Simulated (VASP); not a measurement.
Here is a VASP 6.6.1 calculation.

INCAR

```
SYSTEM = InAs
PREC = Accurate ; ENCUT = 400
EDIFF = 1E-6 ; ISMEAR = 0
SIGMA = 0.01 ; LREAL = .False.
LASPH = .True. ; NELM = 120
ALGO = Normal ; ISIF = 2
LWAVE = .False. ; LCHARG = .False.
LDIPOL = .True. ; IDIPOL = 3
DIPOL = 0.5 0.5 0.500 ; GGA = PE
IVDW = 12 ; NBANDS = 16
GGA_COMPAT = .False. ; NELMDL = -8
```

The input KPOINTS:

```
regular mesh
0
Gamma
  9 9 1
  0 0 0
```

Contents of POSCAR:

```
InAs
1.0
    4.2860000000      0.0000000000      0.0000000000
   -2.1430000000      3.7117848806      0.0000000000
    0.0000000000      0.0000000000     28.0000000000
In As
1 1
Direct
    0.3333333333      0.6666666667      0.5025535714
    0.6666666667      0.3333333333      0.4974464286
```

Potentials or basis: VASP PAW PBE potentials, release 64 (In_d, As).

The run is started by

```bash
$ cat potpaw_PBE.64/In_d/POTCAR potpaw_PBE.64/As/POTCAR > POTCAR
$ mpirun -np 1 vasp_std > vasp.out
```

(1) Estimate the largest force.

(2) Predict the band gap on the k mesh.

Results:

(1) 0.260 eV/Å.

(2) 0.06 eV (least direct gap 0.61 eV).

Caveat: spin-orbit coupling is left out, which moves the levels of the heavy elements.

The PBE+D3(BJ) single point behind this (2 atoms in its input) took 64 s of wall time on one MPI rank of Intel Xeon 6975P-C (Granite Rapids). The host was shared with other jobs.
